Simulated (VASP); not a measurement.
Here is a VASP 6.6.1 calculation.

File INCAR:

```
SYSTEM = Ti2O3
PREC = Accurate
ENCUT = 520
EDIFF = 1E-7
ISMEAR = 0
SIGMA = 0.01
LREAL = Auto
LASPH = .TRUE.
NELM = 100
ALGO = Normal
ISIF = 2
LWAVE = .FALSE.
LCHARG = .FALSE.
GGA = PS
NBANDS = 100
KPAR = 4
```

Contents of KPOINTS:

```
regular mesh
0
G
  6 12 6
  0 0 0
```

POSCAR

```
Ti2O3
1.0
    7.7043766218      0.0000000000      0.0000000000
    0.0000000000      2.7908516916      0.0000000000
    0.0000000000      0.0000000000      7.9800421896
Ti O
8 12
Direct
    0.0294077958      0.2500000000      0.6848719300
    0.5294077958      0.2500000000      0.8151280700
    0.9705922042      0.7500000000      0.3151280700
    0.4705922042      0.7500000000      0.1848719300
    0.1968125769      0.2500000000      0.0179840008
    0.6968125769      0.2500000000      0.4820159992
    0.8031874231      0.7500000000      0.9820159992
    0.3031874231      0.7500000000      0.5179840008
    0.9429583157      0.2500000000      0.1243337009
    0.4429583157      0.2500000000      0.3756662991
    0.0570416843      0.7500000000      0.8756662991
    0.5570416843      0.7500000000      0.6243337009
    0.1209648055      0.2500000000      0.4468022275
    0.6209648055      0.2500000000      0.0531977725
    0.8790351945      0.7500000000      0.5531977725
    0.3790351945      0.7500000000      0.9468022275
    0.7920423708      0.2500000000      0.8071396001
    0.2920423708      0.2500000000      0.6928603999
    0.2079576292      0.7500000000      0.1928603999
    0.7079576292      0.7500000000      0.3071396001
```

Potentials or basis: VASP PAW PBE potentials, release 64 (Ti_sv, O).

Run with:

```bash
$ cat potpaw_PBE.64/Ti_sv/POTCAR potpaw_PBE.64/O/POTCAR > POTCAR
$ mpirun -np 4 vasp_std > vasp.out
```

Q: Predict the pressure.

A: 9.4 GPa.

Q: Predict the band gap on the k mesh.

A: 0.14 eV (least direct gap 0.19 eV).

Q: Predict the largest force.

A: 0.054 eV/Å.

Stress tensor (GPa, compression positive):
```
9.34 0.00 0.00
0.00 9.48 0.00
0.00 0.00 9.38
```

Caveat: the cell stands under pressure; the PAW data sets were made with another functional, which shifts forces and pressure a little. A k mesh can miss the band edges.

Time and hardware: the PBEsol single point behind this (20 atoms in its input) needed 13 min on 4 MPI ranks of Intel Xeon 6975P-C (Granite Rapids). The host was shared with other jobs, which can slow a run.
